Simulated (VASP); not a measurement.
# C in VASP: single point with PBEsol+D4

Aim: the single point of C with PBEsol+D4.

All numbers are computed with VASP 6.6.1; they aren't measurements. Logs are shortened: lines on timing, memory, paths and dates and some standing lists are left out, and cuts for length are marked.

## Step 1: The cell of the first run

The cell holds a slab with vacuum, 8 atoms: a = 4.914 Å, b = 4.914 Å, c = 23.928 Å, α = 90.00°, β = 90.00°, γ = 120.00°.

## Step 2: Single point, PBEsol+D4

Input file INCAR:

```
PREC     = Accurate       # precision mode
ENCUT    = 520            # plane-wave cutoff, eV
EDIFF    = 1E-6           # SCF threshold, eV
ISMEAR   = 0              # smearing method
SIGMA    = 0.04           # smearing width, eV
LREAL    = False          # projectors in reciprocal space
LASPH    = True           # aspherical terms in the spheres
NELM     = 120            # most SCF steps
ALGO     = Normal         # electronic algorithm
ISIF     = 2              # what is computed and relaxed
LWAVE    = False          # write WAVECAR
LCHARG   = False          # write CHGCAR
LDIPOL   = True         
IDIPOL   = 3            
DIPOL    = 0.5 0.5 0.732
GGA      = PS             # functional
IVDW     = 13             # dispersion correction
NBANDS   = 26             # bands
GGA_COMPAT= False        
NELMDL   = -8
```

Input file KPOINTS:

```
regular mesh
0
Gamma
  9 9 1
```

Input file POSCAR:

```
C
1.0
    4.9137360719      0.0000000000      0.0000000000
   -2.4568680360      4.2554202657      0.0000000000
    0.0000000000      0.0000000000     23.9276293112
C
8
Direct
    0.8332630260      0.6665270508      0.7318443413
    0.8332640248      0.1667369740      0.7318443413
    0.3333333333      0.6666666667      0.7315929690
    0.3334729492      0.1667359752      0.7318443413
   -0.0001396159      0.4999296927      0.7318443413
    0.0000000000      1.0000000000      0.7315929690
    0.5000703073      0.4999306915      0.7318443413
    0.5000693085      1.0001396159      0.7318443413
```

Potentials or basis: VASP PAW PBE potentials, release 64 (C).

Started as:

```sh
$ cat potpaw_PBE.64/C/POTCAR > POTCAR
$ mpirun -np 1 vasp_std > vasp.out
```

OUTCAR:

```text
PREC = Accurate
   ENCUT = 520
   EDIFF = 1E-6
   ISMEAR = 0
   LREAL = False
   LASPH = True
   NELM = 120
   ISIF = 2
   GGA = PS
   IVDW = 13
   NELMDL = -8

 ion  position               nearest neighbor table
   1  0.833  0.667  0.732-   7 1.42   5 1.42   6 1.42
   2  0.833  0.167  0.732-   5 1.42   8 1.42   6 1.42
   3  0.333  0.667  0.732-   8 1.42   5 1.42   7 1.42
   4  0.333  0.167  0.732-   8 1.42   7 1.42   6 1.42
   5  1.000  0.500  0.732-   2 1.42   1 1.42   3 1.42
   6  0.000  0.000  0.732-   1 1.42   4 1.42   2 1.42
   7  0.500  0.500  0.732-   1 1.42   4 1.42   3 1.42
   8  0.500  0.000  0.732-   4 1.42   2 1.42   3 1.42

  LATTYP: Found a hexagonal cell.
 ALAT       =     4.9137360719
 C/A-ratio  =     4.8695389742

  Lattice vectors:

 A1 = (   4.9137360719,   0.0000000000,   0.0000000000)
 A2 = (  -2.4568680360,   4.2554202657,   0.0000000000)
 A3 = (   0.0000000000,   0.0000000000,  23.9276293112)

Analysis of symmetry for initial positions (statically):
=====================================================================
 Subroutine PRICEL returns:
 Original cell was already a primitive cell.

 Routine SETGRP: Setting up the symmetry group for a
 hexagonal supercell.

 Subroutine GETGRP returns: Found 12 space group operations
 (whereof  6 operations were pure point group operations)
 out of a pool of 24 trial point group operations.

The static configuration has the point symmetry C_3v.
 The point group associated with its full space group is C_6v.

Analysis of symmetry for dynamics (positions and initial velocities):
=====================================================================
 Subroutine PRICEL returns:
 Original cell was already a primitive cell.

 Routine SETGRP: Setting up the symmetry group for a
 hexagonal supercell.

 Subroutine GETGRP returns: Found 12 space group operations
 (whereof  6 operations were pure point group operations)
 out of a pool of 24 trial point group operations.

The dynamic configuration has the point symmetry C_3v.
 The point group associated with its full space group is C_6v.

 Subroutine INISYM returns: Found 12 space group operations
 (whereof  6 operations are pure point group operations),
 and found     1 'primitive' translations

----------------------------------------------------------------------------------------

                                     Primitive cell

  volume of cell :     500.3270

  direct lattice vectors                    reciprocal lattice vectors
     4.913736072  0.000000000  0.000000000     0.203511134  0.117497208  0.000000000
    -2.456868036  4.255420266  0.000000000     0.000000000  0.234994416  0.000000000
     0.000000000  0.000000000 23.927629311     0.000000000  0.000000000  0.041792690

  length of vectors
     4.913736072  4.913736072 23.927629311     0.234994416  0.234994416  0.041792690

  position of ions in fractional coordinates (direct lattice)
     0.833263026  0.666527051  0.731844341
     0.833264025  0.166736974  0.731844341
     0.333333333  0.666666667  0.731592969
     0.333472949  0.166735975  0.731844341
     0.999860384  0.499929693  0.731844341
     0.000000000  0.000000000  0.731592969
     0.500070307  0.499930691  0.731844341
     0.500069309  0.000139616  0.731844341

  ion indices of the primitive-cell ions
   primitive index   ion index
                 1           1
                 2           2
                 3           3
                 4           4
                 5           5
                 6           6
                 7           7
                 8           8

----------------------------------------------------------------------------------------

 KPOINTS: regular mesh

Automatic generation of k-mesh.
 Grid dimensions read from file:
 generate k-points for:    9    9    1

 Generating k-lattice:

  Cartesian coordinates                     Fractional coordinates (reciprocal lattice)
     0.022612348  0.013055245  0.000000000     0.111111111  0.000000000  0.000000000
     0.000000000  0.026110491  0.000000000     0.000000000  0.111111111  0.000000000
     0.000000000  0.000000000  0.041792690     0.000000000  0.000000000  1.000000000

  Length of vectors
     0.026110491  0.026110491  0.041792690

  Shift w.r.t. Gamma in fractional coordinates (k-lattice)
     0.000000000  0.000000000  0.000000000

 Subroutine IBZKPT returns following result:
 ===========================================

 Found     12 irreducible k-points:

 Following reciprocal coordinates:
            Coordinates               Weight
  0.000000  0.000000  0.000000      1.000000
  0.111111  0.000000  0.000000      6.000000
  0.222222 -0.000000  0.000000      6.000000
  0.333333  0.000000  0.000000      6.000000
  0.444444 -0.000000  0.000000      6.000000
  0.111111  0.111111  0.000000      6.000000
  0.222222  0.111111  0.000000     12.000000
  0.333333  0.111111  0.000000     12.000000
  0.444444  0.111111  0.000000      6.000000
  0.222222  0.222222  0.000000      6.000000
  0.333333  0.222222  0.000000     12.000000
  0.333333  0.333333  0.000000      2.000000
   k-points           NKPTS =     12   k-points in BZ     NKDIM =     12   number of bands    NBANDS=     26
   number of dos      NEDOS =    301   number of ions     NIONS =      8
   total plane-waves  NPLWV = 288000
   dimension x,y,z NGX =    40 NGY =   40 NGZ =  180
   dimension x,y,z NGXF=    80 NGYF=   80 NGZF=  360
   ions per type =               8
   NGX,Y,Z   is equivalent  to a cutoff of  13.53, 13.53, 12.51 a.u.
   NGXF,Y,Z  is equivalent  to a cutoff of  27.07, 27.07, 25.01 a.u.
 SYSTEM =  unknown system
   PREC   = accura    normal or accurate (medium, high low for compatibility)
   ISTART =      0    job   : 0-new  1-cont  2-samecut
   ICHARG =      2    charge: 1-file 2-atom 10-const
   ISPIN  =      1    spin polarized calculation?
   LNONCOLLINEAR =      F non collinear calculations
   LSORBIT =      F    spin-orbit coupling
   LASPH  =      T    aspherical Exc in radial PAW
   ENCUT  =  520.0 eV  38.22 Ry    6.18 a.u.   9.14  9.14 44.49*2*pi/ulx,y,z
   NELM   =    120;   NELMIN=  2; NELMDL= -8     # of ELM steps
   EDIFF  = 0.1E-05   stopping-criterion for ELM
   LREAL  =      F    real-space projection
   EDIFFG = 0.1E-04   stopping-criterion for IOM
   NSW    =      0    number of steps for IOM
   IBRION =     -1    ionic relax: 0-MD 1-quasi-New 2-CG
   NFREE  =      0    steps in history (QN), initial steepest desc. (CG)
   ISIF   =      2    stress and relaxation
   ISYM   =      2    0-nonsym 1-usesym 2-fastsym
   POTIM  = 0.5000    time-step for ionic-motion
   TEBEG  =    0.0;   TEEND  =   0.0 temperature during run
   PSTRESS=    0.0 pullay stress
   NELECT =      32.0000    total number of electrons
   NUPDOWN=      -1.0000    fix difference up-down
   EMIN   =  10.00;   EMAX   =-10.00  energy-range for DOS
   EFERMI =   0.00;   METHOD = LEGACY
   ISMEAR =     0;   SIGMA  =   0.04  broadening in eV -4-tet -1-fermi 0-gaus
   EFERMI_NEDOS =   21; number of points for ismear=-14 and -15
   IALGO  =     38    algorithm
   IMIX   =      4    mixing-type and parameters
     AMIX     =   0.40;   BMIX     =  1.00
     AMIX_MAG =   1.60;   BMIX_MAG =  1.00
  volume/ion in A,a.u.               =      62.54       422.05
  Fermi-wavevector in a.u.,A,eV,Ry     =   0.654697  1.237197  5.831835  0.428628
  Thomas-Fermi vector in A             =   1.725337
   LORBIT       =      0    0 simple, 1 ext, 2 COOP (PROOUT), +10 PAW based schemes
   GGA     = PS    functional components
   LHFCALC =     F    Hartree Fock is set to
   AEXX    =    0.0000 exact exchange contribution
   IVDW    =    13    specifies the selected vdW correction
   LEPSILON=     F    determine dielectric tensor
   LRPA    =     F    only Hartree local field effects (RPA)
 non-spin polarized calculation
 Gauss-broadening in eV      SIGMA  =   0.04
  energy-cutoff  :      520.00
  volume of cell :      500.33
 maximum number of plane-waves:     13492
 NGX is ok and might be reduce to    40

 dipolmoment           0.000000      0.000000     -0.000001 electrons x Angstroem

 number of electron      32.0000001 magnetization

 dipolmoment           0.000000      0.000000      0.000000 electrons x Angstroem

 Free energy of the ion-electron system (eV)
  ---------------------------------------------------
  ext. energy  EPLUGINS =         0.00000000
  ---------------------------------------------------
  free energy    TOTEN  =       -77.12704102 eV

  energy without entropy =      -77.12592657  energy(sigma->0) =      -77.12648380

 E-fermi :  -3.0340     XC(G=0):  -1.8113

 val. band max:       -3.0339682780   @ k =   0.3333   0.3333   0.0000
 cond. band min:      -3.0339680695   @ k =   0.3333   0.3333   0.0000
 fundamental gap:      0.0000002085
 Fermi energy:        -3.0339681737

 k-point     1 :       0.0000    0.0000    0.0000
  band No.  band energies     occupation
      1     -22.6073      2.00000
      2     -17.2851      2.00000
      3     -17.2851      2.00000
      4     -17.2718      2.00000
      5     -16.3487      2.00000
      6     -16.3406      2.00000
[... 18 lines left out ...]
     25       3.3848      0.00000
     26       4.4226      0.00000

 k-point     2 :       0.1111    0.0000    0.0000
  band No.  band energies     occupation
      1     -22.5339      2.00000
      2     -18.0748      2.00000
      3     -17.5274      2.00000
      4     -17.5214      2.00000
      5     -15.9792      2.00000
      6     -15.9767      2.00000
[... 18 lines left out ...]
     25       3.4859      0.00000
[... 260 lines left out ...]
     25       3.9498      0.00000
     26       4.0100      0.00000

 k-point    12 :       0.3333    0.3333    0.0000
  band No.  band energies     occupation
      1     -20.6532      2.00000
      2     -20.6422      2.00000
      3     -20.6422      2.00000
      4     -15.6011      2.00000
      5     -15.6011      2.00000
      6     -13.7184      2.00000
[... 18 lines left out ...]
     25       3.8336      0.00000
     26       3.8336      0.00000

------------------------ aborting loop because EDIFF is reached ----------------------------------------

 vacuum level on the upper side and lower side of the slab       (xc-potential included)        -0.006        -0.006

  DFT-D4 for vdW energy calculation

  Edisp (eV):   -0.39098

  FORCE on cell =-STRESS in cart. coord.  units (eV):
  Direction    XX          YY          ZZ          XY          YZ          ZX
  --------------------------------------------------------------------------------------
  -------------------------------------------------------------------------------------
  Total       0.49280     0.49280    -0.04276    -0.00000     0.00000     0.00000
  in kB       1.57806     1.57806    -0.13691    -0.00000     0.00000     0.00000
  external pressure =        1.01 kB  Pullay stress =        0.00 kB

 VOLUME and BASIS-vectors are now :
 -----------------------------------------------------------------------------
  energy-cutoff  :      520.00
  volume of cell :      500.33
      direct lattice vectors                 reciprocal lattice vectors
     4.913736072  0.000000000  0.000000000     0.203511134  0.117497208  0.000000000
    -2.456868036  4.255420266  0.000000000     0.000000000  0.234994416  0.000000000
     0.000000000  0.000000000 23.927629311     0.000000000  0.000000000  0.041792690

 POSITION                                       TOTAL-FORCE (eV/Angst)
 -----------------------------------------------------------------------------------
      2.45687      2.83635     17.51130        -0.000000      0.049125     -0.026196
      3.68479      0.70954     17.51130         0.042544     -0.024563     -0.026196
     -0.00000      2.83695     17.50529         0.000000      0.000000      0.078588
      1.22895      0.70953     17.51130        -0.042544     -0.024563     -0.026196
      3.68479      2.12741     17.51130         0.042544      0.024563     -0.026196
      0.00000      0.00000     17.50529         0.000000      0.000000      0.078588
      1.22895      2.12742     17.51130        -0.042544      0.024563     -0.026196
      2.45687      0.00059     17.51130         0.000000     -0.049125     -0.026196
 -----------------------------------------------------------------------------------
    total drift:                               -0.000005      0.000003     -0.000029

  FREE ENERGIE OF THE ION-ELECTRON SYSTEM (eV)
  ---------------------------------------------------
  free  energy   TOTEN  =       -77.5180192534 eV

  energy  without entropy=      -77.5169048048  energy(sigma->0) =      -77.51746203

 vacuum level on the upper side and lower side of the slab         1.259         1.259
```

It took 6.6 min on 1 thread of Intel Xeon 8481C, shared host; peak memory 0.64 GiB.

Results:

| Item | Value |
| --- | --- |
| Free energy | -77.5180 eV |
| Largest force | 0.079 eV/Å |
| Band gap on the k mesh | zero (filled and empty bands touch) |
| Dispersion energy per atom | -0.049 eV |

Forces in eV/Å, atoms in the order of the input:
```
C    0.000  0.049 -0.026
C    0.043 -0.025 -0.026
C    0.000  0.000  0.079
C   -0.043 -0.025 -0.026
C    0.043  0.025 -0.026
C    0.000  0.000  0.079
C   -0.043  0.025 -0.026
C    0.000 -0.049 -0.026
```

Levels at points of the mesh, in eV from the Fermi level:
| k point | band 12 | band 13 | band 14 | band 15 | band 16 | band 17 | band 18 | band 19 | band 20 | band 21 |
| --- | --- | --- | --- | --- | --- | --- | --- | --- | --- | --- |
| (0.00, 0.00, 0.00) | -3.00 | -3.00 | -2.39 | -2.39 | -2.38 | 1.65 | 1.66 | 1.66 | 3.37 | 4.15 |

Caveat: the PAW data sets were made with another functional, which shifts forces and pressure a little.
